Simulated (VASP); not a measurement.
# Na (Fm-3m) in VASP: single point with PBEsol

Aim: the single point of Na with PBEsol.

Everything below comes from runs of VASP 6.6.1. Logs are shortened: lines on timing, memory, paths and dates and some standing lists are left out, and cuts for length are marked.

### Step 1. The cell of the first run

It takes space group Fm-3m (No. 225, cubic). Conventional cell: a = 10.672 Å, b = 10.672 Å, c = 10.672 Å, α = 90.00°, β = 90.00°, γ = 90.00°.

This isn't the form of Na at room conditions, which is bcc.

### Step 2. Single point, PBEsol

INCAR reads:

```
SYSTEM = Na
ALGO = Normal ; EDIFF = 1E-6
ENCUT = 500 ; GGA = PS
GGA_COMPAT = .False. ; ISIF = 2
ISMEAR = 1 ; LASPH = .True.
LCHARG = .False. ; LREAL = .False.
LWAVE = .False. ; NBANDS = 10
NELM = 120 ; PREC = Accurate
SIGMA = 0.1
```

KPOINTS reads:

```
k-points
0
Gamma
  4 4 4
  0 0 0
```

POSCAR reads:

```
Na
1.0
    0.0000000000      5.3358200000      5.3358200000
    5.3358200000      0.0000000000      5.3358200000
    5.3358200000      5.3358200000      0.0000000000
Na
1
Direct
    0.0000000000      0.0000000000      0.0000000000
```

Potentials or basis: VASP PAW PBE potentials, release 64 (Na_pv).

Run with:

```
$ cat potpaw_PBE.64/Na_pv/POTCAR > POTCAR
$ mpirun -np 1 vasp_std > vasp.out
```

OUTCAR:

```text
SYSTEM = Na
   EDIFF = 1E-6
   ENCUT = 500
   GGA = PS
   ISIF = 2
   ISMEAR = 1
   LASPH = .True.
   LREAL = .False.
   NELM = 120
   PREC = Accurate

 ion  position               nearest neighbor table
   1  0.000  0.000  0.000-

  LATTYP: Found a face centered cubic cell.
 ALAT       =    10.6716400000

  Lattice vectors:

 A1 = (   0.0000000000,   5.3358200000,   5.3358200000)
 A2 = (   5.3358200000,   0.0000000000,   5.3358200000)
 A3 = (   5.3358200000,   5.3358200000,   0.0000000000)

Analysis of symmetry for initial positions (statically):
=====================================================================
 Subroutine PRICEL returns:
 Original cell was already a primitive cell.

 Routine SETGRP: Setting up the symmetry group for a
 face centered cubic supercell.

 Subroutine GETGRP returns: Found 48 space group operations
 (whereof 48 operations were pure point group operations)
 out of a pool of 48 trial point group operations.

The static configuration has the point symmetry O_h .

Analysis of symmetry for dynamics (positions and initial velocities):
=====================================================================
 Subroutine PRICEL returns:
 Original cell was already a primitive cell.

 Routine SETGRP: Setting up the symmetry group for a
 face centered cubic supercell.

 Subroutine GETGRP returns: Found 48 space group operations
 (whereof 48 operations were pure point group operations)
 out of a pool of 48 trial point group operations.

The dynamic configuration has the point symmetry O_h .

 Subroutine INISYM returns: Found 48 space group operations
 (whereof 48 operations are pure point group operations),
 and found     1 'primitive' translations

----------------------------------------------------------------------------------------

                                     Primitive cell

  volume of cell :     303.8320

  direct lattice vectors                    reciprocal lattice vectors
     0.000000000  5.335820000  5.335820000    -0.093706309  0.093706309  0.093706309
     5.335820000  0.000000000  5.335820000     0.093706309 -0.093706309  0.093706309
     5.335820000  5.335820000  0.000000000     0.093706309  0.093706309 -0.093706309

  length of vectors
     7.545989010  7.545989010  7.545989010     0.162304089  0.162304089  0.162304089

  position of ions in fractional coordinates (direct lattice)
     0.000000000  0.000000000  0.000000000

  ion indices of the primitive-cell ions
   primitive index   ion index
                 1           1

----------------------------------------------------------------------------------------

 KPOINTS: k-points

Automatic generation of k-mesh.
 Grid dimensions read from file:
 generate k-points for:    4    4    4

 Generating k-lattice:

  Cartesian coordinates                     Fractional coordinates (reciprocal lattice)
    -0.023426577  0.023426577  0.023426577     0.250000000  0.000000000  0.000000000
     0.023426577 -0.023426577  0.023426577     0.000000000  0.250000000  0.000000000
     0.023426577  0.023426577 -0.023426577     0.000000000  0.000000000  0.250000000

  Length of vectors
     0.040576022  0.040576022  0.040576022

  Shift w.r.t. Gamma in fractional coordinates (k-lattice)
     0.000000000  0.000000000  0.000000000

 Subroutine IBZKPT returns following result:
 ===========================================

 Found      8 irreducible k-points:

 Following reciprocal coordinates:
            Coordinates               Weight
  0.000000  0.000000  0.000000      1.000000
  0.250000  0.000000  0.000000      8.000000
  0.500000  0.000000  0.000000      4.000000
  0.250000  0.250000  0.000000      6.000000
  0.500000  0.250000  0.000000     24.000000
 -0.250000  0.250000  0.000000     12.000000
  0.500000  0.500000  0.000000      3.000000
 -0.250000  0.500000  0.250000      6.000000
   k-points           NKPTS =      8   k-points in BZ     NKDIM =      8   number of bands    NBANDS=     10
   number of dos      NEDOS =    301   number of ions     NIONS =      1
   total plane-waves  NPLWV = 175616
   dimension x,y,z NGX =    56 NGY =   56 NGZ =   56
   dimension x,y,z NGXF=   112 NGYF=  112 NGZF=  112
   ions per type =               1
   NGX,Y,Z   is equivalent  to a cutoff of  12.34, 12.34, 12.34 a.u.
   NGXF,Y,Z  is equivalent  to a cutoff of  24.67, 24.67, 24.67 a.u.
 SYSTEM =  Na
   PREC   = accura    normal or accurate (medium, high low for compatibility)
   ISTART =      0    job   : 0-new  1-cont  2-samecut
   ICHARG =      2    charge: 1-file 2-atom 10-const
   ISPIN  =      1    spin polarized calculation?
   LNONCOLLINEAR =      F non collinear calculations
   LSORBIT =      F    spin-orbit coupling
   LASPH  =      T    aspherical Exc in radial PAW
   ENCUT  =  500.0 eV  36.75 Ry    6.06 a.u.  13.76 13.76 13.76*2*pi/ulx,y,z
   NELM   =    120;   NELMIN=  2; NELMDL= -5     # of ELM steps
   EDIFF  = 0.1E-05   stopping-criterion for ELM
   LREAL  =      F    real-space projection
   EDIFFG = 0.1E-04   stopping-criterion for IOM
   NSW    =      0    number of steps for IOM
   IBRION =     -1    ionic relax: 0-MD 1-quasi-New 2-CG
   NFREE  =      0    steps in history (QN), initial steepest desc. (CG)
   ISIF   =      2    stress and relaxation
   ISYM   =      2    0-nonsym 1-usesym 2-fastsym
   POTIM  = 0.5000    time-step for ionic-motion
   TEBEG  =    0.0;   TEEND  =   0.0 temperature during run
   PSTRESS=    0.0 pullay stress
   NELECT =       7.0000    total number of electrons
   NUPDOWN=      -1.0000    fix difference up-down
   EMIN   =  10.00;   EMAX   =-10.00  energy-range for DOS
   EFERMI =   0.00;   METHOD = LEGACY
   ISMEAR =     1;   SIGMA  =   0.10  broadening in eV -4-tet -1-fermi 0-gaus
   EFERMI_NEDOS =   21; number of points for ismear=-14 and -15
   IALGO  =     38    algorithm
   IMIX   =      4    mixing-type and parameters
     AMIX     =   0.40;   BMIX     =  1.00
     AMIX_MAG =   1.60;   BMIX_MAG =  1.00
  volume/ion in A,a.u.               =     303.83      2050.36
  Fermi-wavevector in a.u.,A,eV,Ry     =   0.465832  0.880296  2.952462  0.217000
  Thomas-Fermi vector in A             =   1.455354
   LORBIT       =      0    0 simple, 1 ext, 2 COOP (PROOUT), +10 PAW based schemes
   GGA     = PS    functional components
   LHFCALC =     F    Hartree Fock is set to
   AEXX    =    0.0000 exact exchange contribution
   IVDW    =     0    specifies the selected vdW correction
   LEPSILON=     F    determine dielectric tensor
   LRPA    =     F    only Hartree local field effects (RPA)
 non-spin polarized calculation
 Methfessel and Paxton  Order N= 1 SIGMA  =   0.10
  energy-cutoff  :      500.00
  volume of cell :      303.83
 maximum number of plane-waves:      7768
   NGX = 27   NGY = 27   NGZ = 27

 number of electron       6.9999994 magnetization

 Free energy of the ion-electron system (eV)
  ---------------------------------------------------
  ext. energy  EPLUGINS =         0.00000000
  ---------------------------------------------------
  free energy    TOTEN  =        -0.16030775 eV

  energy without entropy =       -0.15480628  energy(sigma->0) =       -0.15847393

 E-fermi :  -2.2039     XC(G=0):  -2.6882

 val. band max:       -2.2248440163   @ k =   0.5000   0.0000   0.0000
 cond. band min:      -2.1548240595   @ k =   0.5000   0.2500   0.0000
 fundamental gap:      0.0700199568
 Fermi energy:        -2.2039175287

 k-point     1 :       0.0000    0.0000    0.0000
  band No.  band energies     occupation
      1     -28.3790      2.00000
      2     -28.3790      2.00000
      3     -28.3789      2.00000
      4      -2.7207      2.00000
      5       0.7927      0.00000
      6       0.7927      0.00000
      7       0.7927      0.00000
      8       0.9992      0.00000
      9       1.8549      0.00000
     10       1.8549      0.00000

 k-point     2 :       0.2500    0.0000    0.0000
  band No.  band energies     occupation
      1     -28.3789      2.00000
      2     -28.3789      2.00000
      3     -28.3789      2.00000
      4      -2.5312      2.00004
      5      -0.3684     -0.00000
      6       0.6469      0.00000
      7       0.6469      0.00000
      8       1.1250      0.00000
      9       1.9384      0.00000
     10       1.9384      0.00000

 k-point     3 :       0.5000    0.0000    0.0000
  band No.  band energies     occupation
      1     -28.3789      2.00000
      2     -28.3789      2.00000
      3     -28.3789      2.00000
      4      -2.2248      1.34573
      5      -1.0904     -0.00000
      6       0.5571      0.00000
      7       0.5571      0.00000
      8       0.9611      0.00000
      9       1.6778      0.00000
     10       1.6778      0.00000

 k-point     4 :       0.2500    0.2500    0.0000
  band No.  band energies     occupation
      1     -28.3789      2.00000
      2     -28.3789      2.00000
      3     -28.3789      2.00000
      4      -2.4672      2.00126
      5      -0.2342     -0.00000
      6       0.3150      0.00000
      7       0.3150      0.00000
      8       1.0701      0.00000
      9       1.1559      0.00000
     10       2.4802      0.00000

 k-point     5 :       0.5000    0.2500    0.0000
  band No.  band energies     occupation
      1     -28.3789      2.00000
      2     -28.3789      2.00000
      3     -28.3789      2.00000
      4      -2.1548      0.26984
      5      -0.8338     -0.00000
      6      -0.2439     -0.00000
      7       0.2397      0.00000
      8       0.8780      0.00000
      9       1.7772      0.00000
     10       2.3315      0.00000

 k-point     6 :      -0.2500    0.2500    0.0000
  band No.  band energies     occupation
      1     -28.3789      2.00000
      2     -28.3789      2.00000
      3     -28.3789      2.00000
      4      -2.2674      1.87044
      5      -0.6733     -0.00000
      6      -0.3092     -0.00000
      7       0.5094      0.00000
      8       1.2146      0.00000
      9       2.0923      0.00000
     10       2.1155      0.00000

 k-point     7 :       0.5000    0.5000    0.0000
  band No.  band energies     occupation
      1     -28.3790      2.00000
      2     -28.3790      2.00000
      3     -28.3789      2.00000
      4      -2.0441     -0.04634
      5      -0.9132     -0.00000
      6       0.0467      0.00000
      7       0.0467      0.00000
      8       0.4893      0.00000
      9       0.7476      0.00000
     10       3.6903      0.00000

 k-point     8 :      -0.2500    0.5000    0.2500
  band No.  band energies     occupation
      1     -28.3789      2.00000
      2     -28.3789      2.00000
      3     -28.3789      2.00000
      4      -2.0239     -0.02888
      5      -0.6086     -0.00000
      6      -0.6086     -0.00000
      7      -0.3381     -0.00000
      8       1.5347      0.00000
      9       2.0019      0.00000
     10       2.0019      0.00000

------------------------ aborting loop because EDIFF is reached ----------------------------------------

  FORCE on cell =-STRESS in cart. coord.  units (eV):
  Direction    XX          YY          ZZ          XY          YZ          ZX
  --------------------------------------------------------------------------------------
  -------------------------------------------------------------------------------------
  Total       -0.3369887     -0.3369887     -0.3369887      0.0000000      0.0000000      0.0000000
  in kB       -1.7770203     -1.7770203     -1.7770203      0.0000000      0.0000000      0.0000000
  external PRESSURE =      -1.7770203 kB  Pullay stress =       0.0000000 kB

 VOLUME and BASIS-vectors are now :
 -----------------------------------------------------------------------------
  energy-cutoff  :      500.00
  volume of cell :      303.83
      direct lattice vectors                 reciprocal lattice vectors
     0.000000000  5.335820000  5.335820000    -0.093706309  0.093706309  0.093706309
     5.335820000  0.000000000  5.335820000     0.093706309 -0.093706309  0.093706309
     5.335820000  5.335820000  0.000000000     0.093706309  0.093706309 -0.093706309

 POSITION                                       TOTAL-FORCE (eV/Angst)
 -----------------------------------------------------------------------------------
      0.00000      0.00000      0.00000         0.000000      0.000000     -0.000000
 -----------------------------------------------------------------------------------
    total drift:                               -0.000000     -0.000000     -0.000000

  FREE ENERGIE OF THE ION-ELECTRON SYSTEM (eV)
  ---------------------------------------------------
  free  energy   TOTEN  =        -0.1603077536 eV

  energy  without entropy=       -0.1548062784  energy(sigma->0) =       -0.15847393
```

Run time: 31 s. Hardware: 1 thread of Intel Xeon 8481C, shared host; peak memory 0.4 GiB.

What came out:

```yaml
Free_energy: -0.1603 eV
Pressure: -0.2 GPa
Band_gap_on_the_k_mesh: zero (an odd number of electrons rules out a gap without spin polarisation)
```

Levels at points of the mesh, in eV from the Fermi level:
```tsv
k point	band 1	band 2	band 3	band 4	band 5	band 6	band 7	band 8	band 9
(0.00, 0.00, 0.00)	-26.18	-26.18	-26.17	-0.52	3.00	3.00	3.00	3.20	4.06
(0.50, 0.00, 0.00)	-26.17	-26.17	-26.17	-0.02	1.11	2.76	2.76	3.17	3.88
(0.50, 0.50, 0.00)	-26.18	-26.18	-26.17	0.16	1.29	2.25	2.25	2.69	2.95
```

Caveat: the nearest neighbours stand farther apart than a usual bond; the PAW data sets were made with another functional, which shifts forces and pressure a little.

The gap in the log of VASP goes by the Fermi energy; the results here count the filled bands.